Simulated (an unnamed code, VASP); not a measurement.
**One calculation of Ca4As, two programs**

File INCAR:

```
SYSTEM = Ca4As
PREC = Accurate ; ENCUT = 520
EDIFF = 1E-7 ; ISMEAR = 0
SIGMA = 0.1 ; LREAL = .False.
LASPH = .True. ; NELM = 60
ALGO = Normal ; ISIF = 2
LWAVE = .False. ; LCHARG = .False.
GGA = PE ; NBANDS = 30
```

KPOINTS

```
Automatic mesh
0
Gamma
  4 4 4
  0 0 0
```

Contents of POSCAR:

```
Ca4As
1.0
    5.9714866000      0.0000000000      0.0000000000
    0.0000000000      5.9714866000      0.0000000000
    0.0000000000      0.0000000000      5.9714866000
Ca As
4 1
Direct
    0.2500000000      0.2500000000      0.2500000000
    0.7500000000      0.7500000000      0.2500000000
    0.7500000000      0.2500000000      0.7500000000
    0.2500000000      0.7500000000      0.7500000000
    0.0000000000      0.0000000000      0.0000000000
```

Input for the unnamed code:

```yaml
crystal:
  lattice:
    - [5.9714866, 0.0, 0.0]
    - [0.0, 5.9714866, 0.0]
    - [0.0, 0.0, 5.9714866]
  atoms:
    - { symbol: Ca, position: [0.25, 0.25, 0.25] }
    - { symbol: Ca, position: [0.75, 0.75, 0.25] }
    - { symbol: Ca, position: [0.75, 0.25, 0.75] }
    - { symbol: Ca, position: [0.25, 0.75, 0.75] }
    - { symbol: As, position: [0.0, 0.0, 0.0] }
basis:
  ecutwfc: 420
kpoints:
  mp_grid: { grid: [4, 4, 4] }
hamiltonian:
  xc: pbe
scf:
  occupations: { method: gaussian, width: 0.1 }
  lower_state_search: "off"
output:
  forces: true
  stress: true
  eigenvalues: true
```

Change from the starting cell: ordered vacancies on the anion sites of cuprite (P-43m, No. 215).

Alike in both runs: task single point; functional PBE; k mesh 4 × 4 × 4; occupations gaussian, width 0.1 eV; no spin polarisation.

|  | VASP | unnamed code |
| --- | --- | --- |
| version | VASP 6.6.1 | unnamed code |
| potentials or method | VASP PAW PBE potentials, release 64 (Ca_sv, As) | scalar-relativistic, plane waves, PAW |
| plane-wave cutoff (eV) | 520 | 420 |
| valence electrons in the cell | 45 | 55 |

```tsv
	VASP	unnamed code	unnamed code less VASP
gap on the k mesh at the Fermi level (eV)	none	none	-
pressure (GPa)	2.4	2.3	-0.08
```

A gap of «none» marks a metal or a gap that the smearing closes. The functional is the same, so the differences come from potentials, cutoffs and numerics. VASP's potentials hold 45 valence electrons a cell and the unnamed code's 55, so a difference there can come from the potentials and not from the codes.

Run times:

- unnamed code: 6.8 s of wall time on 1 thread of an Arm Neoverse V1, started by `dft run input.yaml --threads 1 --pin off --max-ram 2048MiB --backend cpu --events-out ev --progress --plain --runs-dir out`.

Each run was timed once on a host shared with other jobs, which can slow it. A run may also have computed things that aren't shown. The unnamed code was a development build.
